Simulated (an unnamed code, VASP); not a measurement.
# HgTe: VASP beside the unnamed code

```
Hg Te
1.0
     0.00000    3.21450    3.21450
     3.21450    0.00000    3.21450
     3.21450    3.21450    0.00000
Hg Te
1 1
Direct
  0.00000 0.00000 0.00000
  0.75000 0.75000 0.75000
```

Alike in both runs: functional PBEsol; k mesh 4 × 4 × 4; occupations fermi-dirac, width 0.05 eV; no spin polarisation.

|  | VASP | unnamed code |
| --- | --- | --- |
| version | VASP 6.6.1 | unnamed code |
| potentials or method | VASP PAW PBE potentials, release 64 (Hg, Te) | unnamed-code PAW |
| plane-wave cutoff (eV) | 520 | 420 |
| valence electrons in the cell | 18 | 36 |
| task | single point | band structure |

|  | VASP | unnamed code | unnamed code less VASP |
| --- | --- | --- | --- |
| gap on the k mesh at the Fermi level (eV) | none | none | - |
| pressure (GPa) | 2.4 | 2.2 | -0.14 |

VASP's potentials were made for PBE, not for PBEsol. A gap of «none» marks a metal or a gap that the smearing closes. VASP's potentials hold 18 valence electrons a cell and the unnamed code's 36, so a difference there can come from the potentials and not from the codes.

The k mesh is coarse, so the values compare programs but aren't converged. Spin-orbit coupling is off throughout.

Cost of the runs:

|  | VASP | unnamed code |
| --- | --- | --- |
| wall time | not given | 5.5 s |
| run on | 1 core | 2 threads |
| processor | Intel Xeon Platinum 8259CL (Skylake/Cascade Lake) | Arm Neoverse V2 |
| launch command | `mpirun -np 1 vasp_std > vasp.out` | `dft run input.yaml --threads 2 --pin off --max-ram 5632MiB --backend cpu --events-out ev --progress --plain --runs-dir out` |

Each time is that of a single run on a shared host, so it is rough. A time includes anything else that the run computed. The unnamed code was a development build.
